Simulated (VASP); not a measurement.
**B2P3: relaxation of cell and atoms with PBE**

Crystal: B2P3.

```
B P
1.0
     2.51931   -2.81938    0.00000
     2.51931    2.81938    0.00000
     0.00000    0.00000    6.25364
B P
2 3
Direct
  0.00000 0.00000 0.28339
  0.00000 0.00000 0.71661
  0.24484 0.75516 0.50000
  0.75516 0.24484 0.50000
  0.00000 0.00000 0.00000
```

The cell was generated, and may not be a known phase.

```
Program                : VASP 6.6.1
Task                   : relaxation of cell and atoms
Functional             : PBE
Potentials or basis    : VASP PAW PBE potentials, release 64 (B, P)
Cutoff                 : 600 eV
k mesh                 : 10 × 10 × 6
Occupations            : gaussian, width 0.1 eV
Spin                   : no spin polarisation
Dipole correction      : no
Further INCAR settings : ALGO = Normal; EDIFF = 1e-06; IBRION = 2; EDIFFG = -0.01; NSW = 100; ISIF = 3
```

```yaml
Relaxed_volume: 17.41 Å³/atom
Relaxed_cell: a = 3.734 Å, b = 3.734 Å, c = 6.273 Å, α = 90.00°, β = 90.00°, γ = 95.33°
Space_group_after_relaxing_to_0.1_Å: Cmmm (No. 65)
Energy_gained_by_relaxing: 0.7 meV/atom
Ionic_steps: 23
Pressure_after_relaxing: 0.0 GPa
Largest_force_after_relaxing: 0.008 eV/Å
Band_gap_on_the_k_mesh: zero (an odd number of electrons rules out a gap without spin polarisation)
```

Forces on the atoms (eV/Å):
```
B    0.000  0.000  0.008
B    0.000  0.000 -0.008
P    0.000 -0.003  0.000
P    0.000  0.003  0.000
P    0.000  0.000  0.000
```

The path:
```tsv
step	energy change (eV)	largest force (eV/Å)	pressure (GPa)	volume (Å³)
1	0.0000	0.0948	-0.34	88.84
2	-0.0017	0.0132	-0.01	88.36
3	-0.0019	0.0490	0.21	88.08
4	-0.0026	0.0581	0.04	87.95
5	-0.0026	0.0604	0.00	87.92
6	-0.0028	0.0404	-0.06	87.92
7	-0.0029	0.0035	-0.16	87.94
8	-0.0030	0.0044	-0.07	87.83
9	-0.0030	0.0061	0.00	87.75
10	-0.0031	0.0172	0.01	87.68
11	-0.0032	0.0499	0.02	87.48
12	-0.0031	0.1160	0.03	87.08
13	-0.0033	0.0669	0.02	87.38
14	-0.0033	0.0590	0.03	87.35
15	-0.0034	0.0358	0.04	87.25
16	-0.0035	0.0290	0.06	87.04
17	-0.0035	0.0250	0.06	87.08
18	-0.0036	0.0204	0.05	87.07
19	-0.0037	0.0067	0.02	87.07
20	-0.0036	0.0199	-0.03	87.07
21	-0.0037	0.0058	0.01	87.07
22	-0.0037	0.0071	0.01	87.07
23	-0.0037	0.0082	0.05	87.07
```

Final structure:
```
CELL_PARAMETERS angstrom
2.51466 -2.76001 0.00000
2.51466 2.76001 0.00000
0.00000 0.00000 6.27295
ATOMIC_POSITIONS crystal
B 0.00000 0.00000 0.28169
B 0.00000 0.00000 0.71831
P 0.24661 0.75339 0.50000
P 0.75339 0.24661 0.50000
P 0.00000 0.00000 0.00000
```

Levels at points of the mesh, in eV from the Fermi level:
| k point | band 6 | band 7 | band 8 | band 9 | band 10 | band 11 | band 12 | band 13 | band 14 |
| --- | --- | --- | --- | --- | --- | --- | --- | --- | --- |
| (0.00, 0.00, 0.00) | -4.26 | -4.03 | -2.61 | -1.98 | -0.40 | 1.36 | 1.57 | 1.84 | 2.17 |
| (0.50, 0.00, 0.00) | -3.74 | -3.53 | -3.45 | -3.00 | -1.02 | 0.36 | 0.59 | 0.70 | 2.88 |
| (0.50, 0.50, 0.00) | -6.81 | -4.70 | -3.10 | -2.54 | -2.02 | -0.83 | 2.09 | 2.77 | 3.48 |
| (0.00, 0.00, 0.50) | -5.15 | -4.25 | -3.15 | -1.22 | -0.99 | 1.10 | 1.42 | 2.52 | 4.64 |
| (0.50, 0.00, 0.50) | -5.14 | -3.71 | -3.21 | -1.85 | -1.26 | -0.15 | 0.37 | 1.64 | 3.90 |
| (0.50, 0.50, 0.50) | -6.15 | -5.27 | -4.79 | -3.05 | -0.65 | 0.94 | 1.58 | 2.34 | 2.34 |

Wall time 22 min on 1 thread of Intel(R) Xeon(R) Platinum 8375C CPU @ 2.90GHz (Ice Lake) (shared host), peak memory 0.31 GiB.

Caveat: an odd number of electrons without spin polarisation forces a metal; a magnetic or distorted state may lie lower.
